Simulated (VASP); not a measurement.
# Ti16O31F (a cell with a defect) in VASP: electric field gradients with PBE

Aim: the electric field gradients of Ti16O31F (a cell with a defect) with PBE.

Everything below comes from runs of VASP 6.6.1. Logs are shortened: lines on timing, memory, paths and dates and some standing lists are left out, and cuts for length are marked.

## (1) The cell of the first run

The cell holds a defect, 48 atoms: a = 7.613 Å, b = 7.613 Å, c = 15.579 Å, α = 124.69°, β = 124.69°, γ = 59.31°.

## (2) Electric field gradients, PBE

Contents of INCAR:

```
PREC = Accurate
ENCUT = 520
EDIFF = 1E-8
ISMEAR = -1
SIGMA = 0.01
LREAL = Auto
LASPH = True
NELM = 100
ALGO = Normal
ISIF = 2
LWAVE = False
LCHARG = False
GGA = PE
LEFG = True
NELECT = 384.0
NBANDS = 222
```

Contents of KPOINTS:

```
regular mesh
0
Gamma
  3 3 2
```

Contents of POSCAR:

```
Ti16O31F
1.0
   -1.9283261078      3.7669370000      6.3289668713
   -1.9283261078     -3.7669370000      6.3289668713
   14.2354804940      0.0000000000     -6.3289668713
Ti F O
16 1 31
Direct
    0.7604760000      0.7604760000      0.8047140000
    0.2604760000      0.2604760000      0.8047140000
    0.2604760000      0.7604760000      0.3047140000
    0.7604760000      0.2604760000      0.3047140000
    0.4051635000      0.4051635000      0.0999290000
    0.9051635000      0.9051635000      0.0999290000
    0.9051635000      0.4051635000      0.5999290000
    0.4051635000      0.9051635000      0.5999290000
    0.2395240000      0.2395240000      0.1952860000
    0.7395240000      0.7395240000      0.1952860000
    0.7395240000      0.2395240000      0.6952860000
    0.2395240000      0.7395240000      0.6952860000
    0.5948365000      0.5948365000      0.9000710000
    0.0948365000      0.0948365000      0.9000710000
    0.0948365000      0.5948365000      0.4000710000
    0.5948365000      0.0948365000      0.4000710000
    0.2141657500      0.2141657500      0.0583525000
    0.7141657500      0.7141657500      0.0583525000
    0.7141657500      0.2141657500      0.5583525000
    0.2141657500      0.7141657500      0.5583525000
    0.6723360000      0.6723360000      0.6380690000
    0.1723360000      0.1723360000      0.6380690000
    0.1723360000      0.6723360000      0.1380690000
    0.6723360000      0.1723360000      0.1380690000
    0.0687602500      0.0687602500      0.1328115000
    0.5687602500      0.5687602500      0.1328115000
    0.5687602500      0.0687602500      0.6328115000
    0.0687602500      0.5687602500      0.6328115000
    0.7858342500      0.7858342500      0.9416475000
    0.2858342500      0.2858342500      0.9416475000
    0.2858342500      0.7858342500      0.4416475000
    0.7858342500      0.2858342500      0.4416475000
    0.5420057500      0.5420057500      0.7365115000
    0.0420057500      0.0420057500      0.7365115000
    0.0420057500      0.5420057500      0.2365115000
    0.5420057500      0.0420057500      0.2365115000
    0.9312397500      0.9312397500      0.8671885000
    0.4312397500      0.4312397500      0.8671885000
    0.4312397500      0.9312397500      0.3671885000
    0.9312397500      0.4312397500      0.3671885000
    0.4579942500      0.4579942500      0.2634885000
    0.9579942500      0.9579942500      0.2634885000
    0.9579942500      0.4579942500      0.7634885000
    0.4579942500      0.9579942500      0.7634885000
    0.3276640000      0.3276640000      0.3619310000
    0.8276640000      0.8276640000      0.3619310000
    0.8276640000      0.3276640000      0.8619310000
    0.3276640000      0.8276640000      0.8619310000
```

Potentials or basis: VASP PAW PBE potentials, release 64 (Ti_sv, F, O).

Started as:

```console
$ cat potpaw_PBE.64/Ti_sv/POTCAR potpaw_PBE.64/F/POTCAR potpaw_PBE.64/O/POTCAR > POTCAR
$ mpirun -np 1 vasp_std > vasp.out
```

OUTCAR:

```text
PREC = Accurate
   ENCUT = 520
   EDIFF = 1E-8
   ISMEAR = -1
   LREAL = Auto
   LASPH = True
   NELM = 100
   ISIF = 2
   GGA = PE
   NELECT = 384.0

 ion  position               nearest neighbor table
   1  0.760  0.760  0.805-  37 1.78  29 1.93  43 1.96  44 1.96  21 2.03  33 2.34
   2  0.260  0.260  0.805-  38 1.78  30 1.93  43 1.96  44 1.96  22 2.03  34 2.34
   3  0.260  0.760  0.305-  39 1.78  31 1.93  41 1.96  42 1.96  23 2.03  35 2.34
   4  0.760  0.260  0.305-  40 1.78  32 1.93  41 1.96  42 1.96  24 2.03  36 2.34
   5  0.405  0.405  0.100-  30 1.86  26 1.87  23 1.94  24 1.94  41 2.16  17 2.16
   6  0.905  0.905  0.100-  29 1.86  25 1.87  23 1.94  24 1.94  42 2.16  18 2.16
[... 8 lines left out ...]
  15  0.095  0.595  0.400-  20 1.86  40 1.87  45 1.94  46 1.94  35 2.16  31 2.16
  16  0.595  0.095  0.400-  19 1.86  39 1.87  45 1.94  46 1.94  36 2.16  32 2.16
  17  0.214  0.214  0.058-  14 1.86   9 1.93   5 2.16
[... 17 lines left out ...]
  35  0.042  0.542  0.237-   9 1.96  10 1.96  15 2.16   3 2.34
  36  0.542  0.042  0.237-   9 1.96  10 1.96  16 2.16   4 2.34
  37  0.931  0.931  0.867-   1 1.78  14 1.87
  38  0.431  0.431  0.867-   2 1.78  13 1.87
  39  0.431  0.931  0.367-   3 1.78  16 1.87
  40  0.931  0.431  0.367-   4 1.78  15 1.87
  41  0.458  0.458  0.263-   3 1.96   4 1.96   5 2.16   9 2.34
  42  0.958  0.958  0.263-   3 1.96   4 1.96   6 2.16  10 2.34
  43  0.958  0.458  0.763-   1 1.96   2 1.96   7 2.16  11 2.34
  44  0.458  0.958  0.763-   1 1.96   2 1.96   8 2.16  12 2.34
  45  0.328  0.328  0.362-  15 1.94  16 1.94   9 2.03
  46  0.828  0.828  0.362-  15 1.94  16 1.94  10 2.03
  47  0.828  0.328  0.862-  13 1.94  14 1.94  11 2.03
  48  0.328  0.828  0.862-  13 1.94  14 1.94  12 2.03

  Warning from LATTYP: Got some problem with cell dimensions!
  Tried to take original basis but could not verify dimensions!
  LATTYP: Found a base centered monoclinic cell.
 ALAT       =    13.2324243034
 B/A-ratio  =     0.5693494878
 C/A-ratio  =     0.9186760310
 COS(beta)  =    -0.2491902510

  Lattice vectors:

 A1 = (   1.9283261078,  -3.7669370000,  -6.3289668713)
 A2 = (   1.9283261078,   3.7669370000,  -6.3289668713)
 A3 = (  10.3788282784,  -0.0000000000,   6.3289668713)

Analysis of symmetry for initial positions (statically):
=====================================================================
 Subroutine PRICEL returns:
 Original cell was already a primitive cell.

 Routine SETGRP: Setting up the symmetry group for a
 base centered monoclinic supercell.

 Subroutine GETGRP returns: Found  2 space group operations
 (whereof  2 operations were pure point group operations)
 out of a pool of  4 trial point group operations.

The static configuration has the point symmetry C_1h.

Analysis of symmetry for dynamics (positions and initial velocities):
=====================================================================
 Subroutine PRICEL returns:
 Original cell was already a primitive cell.

 Routine SETGRP: Setting up the symmetry group for a
 base centered monoclinic supercell.

 Subroutine GETGRP returns: Found  2 space group operations
 (whereof  2 operations were pure point group operations)
 out of a pool of  4 trial point group operations.

The dynamic configuration has the point symmetry C_1h.

 Subroutine INISYM returns: Found  2 space group operations
 (whereof  2 operations are pure point group operations),
 and found     1 'primitive' translations

----------------------------------------------------------------------------------------

                                     Primitive cell

  volume of cell :     586.8253

  direct lattice vectors                    reciprocal lattice vectors
    -1.928326108  3.766937000  6.328966871     0.040626776  0.132733837  0.091380107
    -1.928326108 -3.766937000  6.328966871     0.040626776 -0.132733837  0.091380107
    14.235480494  0.000000000 -6.328966871     0.081253551  0.000000000  0.024756544

[... 162 lines left out ...]
   IBRION =     -1    ionic relax: 0-MD 1-quasi-New 2-CG
   NFREE  =      0    steps in history (QN), initial steepest desc. (CG)
   ISIF   =      2    stress and relaxation
   ISYM   =      2    0-nonsym 1-usesym 2-fastsym
   POTIM  = 0.5000    time-step for ionic-motion
   TEBEG  =    0.0;   TEEND  =   0.0 temperature during run
   PSTRESS=    0.0 pullay stress
   NELECT =     384.0000    total number of electrons
   NUPDOWN=      -1.0000    fix difference up-down
   EMIN   =  10.00;   EMAX   =-10.00  energy-range for DOS
   EFERMI =   0.00;   METHOD = LEGACY
   ISMEAR =    -1;   SIGMA  =   0.01  broadening in eV -4-tet -1-fermi 0-gaus
   EFERMI_NEDOS =   21; number of points for ismear=-14 and -15
   IALGO  =     38    algorithm
   IMIX   =      4    mixing-type and parameters
     AMIX     =   0.40;   BMIX     =  1.00
     AMIX_MAG =   1.60;   BMIX_MAG =  1.00
  volume/ion in A,a.u.               =      12.23        82.50
  Fermi-wavevector in a.u.,A,eV,Ry     =   1.421289  2.685846 27.484606  2.020062
  Thomas-Fermi vector in A             =   2.542114
   LORBIT       =      0    0 simple, 1 ext, 2 COOP (PROOUT), +10 PAW based schemes
   GGA     = PE    functional components
   LHFCALC =     F    Hartree Fock is set to
   AEXX    =    0.0000 exact exchange contribution
   IVDW    =     0    specifies the selected vdW correction
   LEPSILON=     F    determine dielectric tensor
   LRPA    =     F    only Hartree local field effects (RPA)
 non-spin polarized calculation
  energy-cutoff  :      520.00
  volume of cell :      586.83
 maximum number of plane-waves:     15830
 NGX is ok and might be reduce to    60

 number of electron     384.0000003 magnetization

 Free energy of the ion-electron system (eV)
  ---------------------------------------------------
  ext. energy  EPLUGINS =         0.00000000
  ---------------------------------------------------
  free energy    TOTEN  =      -432.52383090 eV

  energy without entropy =     -432.52383090  energy(sigma->0) =     -432.52383090

 E-fermi :   2.9841     XC(G=0): -10.2409

 val. band max:        2.6375723933   @ k =   0.0000   0.0000   0.5000
 cond. band min:       5.0299833389   @ k =   0.0000   0.0000   0.0000
 fundamental gap:      2.3924109455
 Fermi energy:         2.9840574654

 k-point     1 :       0.0000    0.0000    0.0000
  band No.  band energies     occupation
      1     -54.4119      2.00000
      2     -54.1609      2.00000
      3     -53.9425      2.00000
      4     -53.7807      2.00000
      5     -53.7098      2.00000
      6     -53.6533      2.00000
[... 1645 lines left out ...]
    203       5.7788      0.00000
    204       5.8330      0.00000
 [bands above 204 left out]

------------------------ aborting loop because EDIFF is reached ----------------------------------------

  FORCE on cell =-STRESS in cart. coord.  units (eV):
  Direction    XX          YY          ZZ          XY          YZ          ZX
  --------------------------------------------------------------------------------------
  -------------------------------------------------------------------------------------
  Total       -6.0561738    -13.0491978    -11.8502313      0.0000000      0.0000000      0.2128313
  in kB      -16.5348435    -35.6275184    -32.3540451      0.0000000      0.0000000      0.5810819
  external PRESSURE =     -28.1721357 kB  Pullay stress =       0.0000000 kB

 VOLUME and BASIS-vectors are now :
 -----------------------------------------------------------------------------
  energy-cutoff  :      520.00
  volume of cell :      586.83
      direct lattice vectors                 reciprocal lattice vectors
    -1.928326108  3.766937000  6.328966871     0.040626776  0.132733837  0.091380107
    -1.928326108 -3.766937000  6.328966871     0.040626776 -0.132733837  0.091380107
    14.235480494  0.000000000 -6.328966871     0.081253551  0.000000000  0.024756544

 POSITION                                       TOTAL-FORCE (eV/Angst)
 -----------------------------------------------------------------------------------
      8.52260      0.00000      4.53305        -0.368061      0.000000     -0.615358
     10.45093      0.00000     -1.79592        -0.605966      0.000000      0.213282
      2.36902     -1.88347      4.53305         0.599446     -0.227699      0.433701
      2.36902      1.88347      4.53305         0.599446      0.227699      0.433701
     -0.14004      0.00000      4.49609        -0.019890      0.000000      2.879751
     -2.06836      0.00000     10.82505        -0.038527      0.000000     -0.435163
[... 40 lines left out ...]
     10.04215      1.88347      1.85690         0.515660      0.709574      0.048282
     10.04215     -1.88347      1.85690         0.515660     -0.709574      0.048282
 -----------------------------------------------------------------------------------
    total drift:                                0.001592      0.000000      0.000147

  FREE ENERGIE OF THE ION-ELECTRON SYSTEM (eV)
  ---------------------------------------------------
  free  energy   TOTEN  =      -432.5238308996 eV

  energy  without entropy=     -432.5238308996  energy(sigma->0) =     -432.52383090

 Electric field gradients (V/A^2)
---------------------------------------------------------------------
 ion       V_xx      V_yy      V_zz      V_xy      V_xz      V_yz
---------------------------------------------------------------------
   1      -3.963     0.377     3.586     0.000     0.089    -0.000
   2      -1.616     0.444     1.172     0.000     0.039     0.000
   3      -4.098     1.284     2.815     0.176     0.808     0.103
   4      -4.098     1.284     2.815    -0.176     0.808    -0.103
   5      -6.992   -33.698    40.691    -0.000   -10.386     0.000
   6       9.182   -16.008     6.826    -0.000    -6.051     0.000
[... 40 lines left out ...]
  47      -1.988    30.518   -28.530    -2.345     4.721    -0.837
  48      -1.988    30.518   -28.530     2.345     4.721     0.837
---------------------------------------------------------------------

 Electric field gradients after diagonalization (V/A^2)
 (convention: |V_zz| > |V_xx| > |V_yy|)
----------------------------------------------------------------------
 ion       V_xx      V_yy      V_zz     asymmetry (V_yy - V_xx)/ V_zz
----------------------------------------------------------------------
   1       3.587     0.377    -3.964       0.810
   2       1.172     0.444    -1.616       0.450
   3       2.917     1.279    -4.196       0.390
   4       2.917     1.279    -4.196       0.390
   5     -33.698    -9.156    42.855       0.573
   6      14.168     1.839   -16.008       0.770
[... 40 lines left out ...]
  47     -29.348    -1.362    30.710       0.911
  48     -29.348    -1.362    30.710       0.911
----------------------------------------------------------------------

           NMR quadrupolar parameters

 Cq : quadrupolar parameter    Cq=e*Q*V_zz/h
 eta: asymmetry parameters     (V_yy - V_xx)/ V_zz
 Q  : nuclear electric quadrupole moment in mb (millibarn)
----------------------------------------------------------------------
 ion       Cq(MHz)       eta       Q (mb)
----------------------------------------------------------------------
   1      -0.010       0.810       1.000
   2      -0.004       0.450       1.000
   3      -0.010       0.390       1.000
   4      -0.010       0.390       1.000
   5       0.104       0.573       1.000
   6      -0.039       0.770       1.000
[... 40 lines left out ...]
  47       0.074       0.911       1.000
  48       0.074       0.911       1.000
----------------------------------------------------------------------
```

Wall time 1.6 h (1 thread of Intel Xeon Platinum 8375C at 2.90GHz (Ice Lake), shared host); peak memory 1.2 GiB.

What came out:

```
Free energy                             : -432.5238 eV
Largest force                           : 4.456 eV/Å
Largest electric field gradient by atom : Ti -4.0, -1.6, -4.2, +42.9, -16.0, -16.7, +32.7, -6.7, +0.6, +11.9, +43.0, +17.0 (each value once); F +49.1; O +13.2, +15.8, +24.2, +24.8, +25.9, -11.1, +15.4, -8.4, +14.4, +17.8, +15.3, -18.3, -21.4, -23.0, -16.3, +8.3, -7.9, +10.8, -17.4, -19.3, -28.8, +26.2, +30.7 (each value once) V/Å²
```

Forces on the atoms (eV/Å):
```
Ti  -0.368  0.000 -0.615
Ti  -0.606  0.000  0.213
Ti   0.599 -0.228  0.434
Ti   0.599  0.228  0.434
Ti  -0.020  0.000  2.880
Ti  -0.039  0.000 -0.435
Ti  -0.060  0.032  0.080
Ti  -0.060 -0.032  0.080
Ti   3.741  0.000 -0.875
Ti   0.178  0.000  0.015
Ti  -0.556 -0.209 -0.324
Ti  -0.556  0.209 -0.324
Ti  -0.152  0.000 -0.258
Ti  -4.246  0.000 -1.350
Ti   0.430 -0.216  0.000
Ti   0.430  0.216  0.000
F    0.505  0.000  0.197
O    0.022  0.000  0.038
O   -0.022 -0.001 -0.083
O   -0.022  0.001 -0.083
O    0.227  0.000  0.038
O    0.206  0.000  0.005
O   -0.226  0.345 -0.247
O   -0.226 -0.345 -0.247
O   -0.214  0.000  0.914
O    0.020  0.000 -0.717
O    0.107  0.014  0.194
O    0.107 -0.014  0.194
O    0.193  0.000  0.098
O    1.009  0.000 -0.619
O   -0.207  0.028 -0.046
O   -0.207 -0.028 -0.046
O    0.175  0.000  0.014
O    0.704  0.000 -0.100
O   -0.470  0.493 -0.119
O   -0.470 -0.493 -0.119
O    0.267  0.000  1.328
O    0.017  0.000  0.177
O   -0.134 -0.005 -0.129
O   -0.134  0.005 -0.129
O   -0.594  0.000 -0.495
O   -0.154  0.000 -0.038
O    0.122 -0.025  0.045
O    0.122  0.025  0.045
O   -0.832  0.000 -0.102
O   -0.240  0.000 -0.017
O    0.516  0.710  0.048
O    0.516 -0.710  0.048
```

Electric field gradients, principal values (V/Å²):
| atom | least | middle | greatest (by size) |
| --- | --- | --- | --- |
| 1 Ti | 0.377 | 3.587 | -3.964 |
| 2 Ti | 0.444 | 1.172 | -1.616 |
| 3 Ti | 1.279 | 2.917 | -4.196 |
| 4 Ti | 1.279 | 2.917 | -4.196 |
| 5 Ti | -9.156 | -33.698 | 42.855 |
| 6 Ti | 1.839 | 14.168 | -16.008 |
| 7 Ti | 0.755 | 15.943 | -16.698 |
| 8 Ti | 0.755 | 15.943 | -16.698 |
| 9 Ti | -13.618 | -19.092 | 32.710 |
| 10 Ti | 1.685 | 4.994 | -6.680 |
| 11 Ti | -0.093 | -0.537 | 0.630 |
| 12 Ti | -0.093 | -0.537 | 0.630 |
| 13 Ti | -1.778 | -10.164 | 11.942 |
| 14 Ti | -16.251 | -26.728 | 42.979 |
| 15 Ti | -0.855 | -16.167 | 17.022 |
| 16 Ti | -0.855 | -16.167 | 17.022 |
| 17 F | -6.898 | -42.219 | 49.117 |
| 18 O | -4.547 | -8.617 | 13.164 |
| 19 O | -6.625 | -9.176 | 15.801 |
| 20 O | -6.625 | -9.176 | 15.801 |
| 21 O | -1.401 | -22.806 | 24.208 |
| 22 O | -0.358 | -24.438 | 24.796 |
| 23 O | -6.845 | -19.055 | 25.900 |
| 24 O | -6.845 | -19.055 | 25.900 |
| 25 O | 2.388 | 8.723 | -11.112 |
| 26 O | -4.183 | -11.224 | 15.407 |
| 27 O | 0.741 | 7.674 | -8.415 |
| 28 O | 0.741 | 7.674 | -8.415 |
| 29 O | -6.691 | -7.726 | 14.418 |
| 30 O | -4.946 | -12.867 | 17.812 |
| 31 O | -7.132 | -8.131 | 15.263 |
| 32 O | -7.132 | -8.131 | 15.263 |
| 33 O | 1.523 | 16.816 | -18.339 |
| 34 O | 8.428 | 12.948 | -21.376 |
| 35 O | 2.900 | 20.068 | -22.968 |
| 36 O | 2.900 | 20.068 | -22.968 |
| 37 O | 6.478 | 9.855 | -16.332 |
| 38 O | -0.153 | -8.178 | 8.331 |
| 39 O | 0.139 | 7.725 | -7.864 |
| 40 O | 0.139 | 7.725 | -7.864 |
| 41 O | -1.758 | -9.040 | 10.797 |
| 42 O | 0.809 | 16.619 | -17.428 |
| 43 O | 0.710 | 18.636 | -19.346 |
| 44 O | 0.710 | 18.636 | -19.346 |
| 45 O | 10.251 | 18.574 | -28.825 |
| 46 O | -1.338 | -24.890 | 26.228 |
| 47 O | -1.362 | -29.348 | 30.710 |
| 48 O | -1.362 | -29.348 | 30.710 |

Caveat: the cell carries a net charge on a neutralising background, which shifts energy and pressure; the cell is charged against a uniform background, so pressure and absolute levels hang on convention; without QUAD_EFG the Cq values of the log hold for a quadrupole moment of 1 mb, not for the nuclei.
